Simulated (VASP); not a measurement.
## FePt: single point with LDA

The system is FePt.

```
Fe Pt
1.0
     2.73418    0.00000    0.00000
     0.00000    2.73418    0.00000
     0.00000    0.00000    3.75329
Fe Pt
1 1
Direct
  0.50000 0.50000 0.50000
  0.00000 0.00000 0.00000
```

```
Program                : VASP 6.6.1
Task                   : single point
Functional             : LDA
Potentials or basis    : VASP PAW LDA potentials, release 64 (Fe, Pt)
Cutoff                 : 520 eV
k mesh                 : 12 × 12 × 10
Occupations            : gaussian, width 0.05 eV
Spin                   : collinear spin, ferromagnetic start
Starting moments       : [3.29, 0.0] μB
Dipole correction      : no
Further INCAR settings : ALGO = Fast; EDIFF = 1e-06; NBANDS = 20
```

```json
{
 "Pressure": "-15.9 GPa",
 "Net moment": "3.19 μB per cell",
 "Site moments": "Fe +2.81; Pt +0.33 μB",
 "Valence electrons inside the program's atomic spheres": "Fe 6.98; Pt 9.38"
}
```

Stress tensor (GPa, compression positive):
```
-16.44   0.00   0.00
  0.00 -16.44   0.00
  0.00   0.00 -14.96
```

Levels at points of the mesh, in eV from the Fermi level:
Spin up:
```
           k point  band 8  band 9  band 10  band 11  band 12  band 13  band 14  band 15
(0.00, 0.00, 0.00)   -1.64   -0.38    -0.22    -0.22     2.25     9.61    11.65    11.65
(0.50, 0.00, 0.00)   -2.17   -1.84    -1.52     0.37     2.07    10.40    10.46    12.35
(0.50, 0.50, 0.00)   -0.28   -0.28     0.62     1.69     1.69     7.59     9.99    10.84
(0.00, 0.00, 0.50)   -2.04   -2.01    -2.01    -1.50    -0.73    15.62    15.70    16.09
(0.50, 0.00, 0.50)   -0.64   -0.48    -0.40    -0.34    -0.26     4.70     6.77    16.19
(0.50, 0.50, 0.50)   -1.66   -0.79     0.62     6.85     6.85     7.71     8.35     8.43
```
Spin down:
```
           k point  band 6  band 7  band 8  band 9  band 10  band 11
(0.00, 0.00, 0.00)   -0.72   -0.71    0.47    1.51     1.64     1.64
(0.50, 0.00, 0.00)   -1.30   -1.12   -0.88    0.39     0.69     2.35
(0.50, 0.50, 0.00)    1.14    1.51    1.71    1.71     1.78     1.96
(0.00, 0.00, 0.50)   -1.81   -1.28   -0.51    0.06     0.45     0.45
(0.50, 0.00, 0.50)   -0.44   -0.20   -0.20    0.88     1.45     1.48
(0.50, 0.50, 0.50)   -1.28   -1.28    0.65    0.90     1.78     7.59
```

Run time: 2.5 min on 1 thread of Intel(R) Xeon(R) 6975P-C (Granite Rapids), on a shared host, peak memory 0.25 GiB.

Caveat: the cell stands under tension; spin-orbit coupling is left out, which moves the levels of the heavy elements.
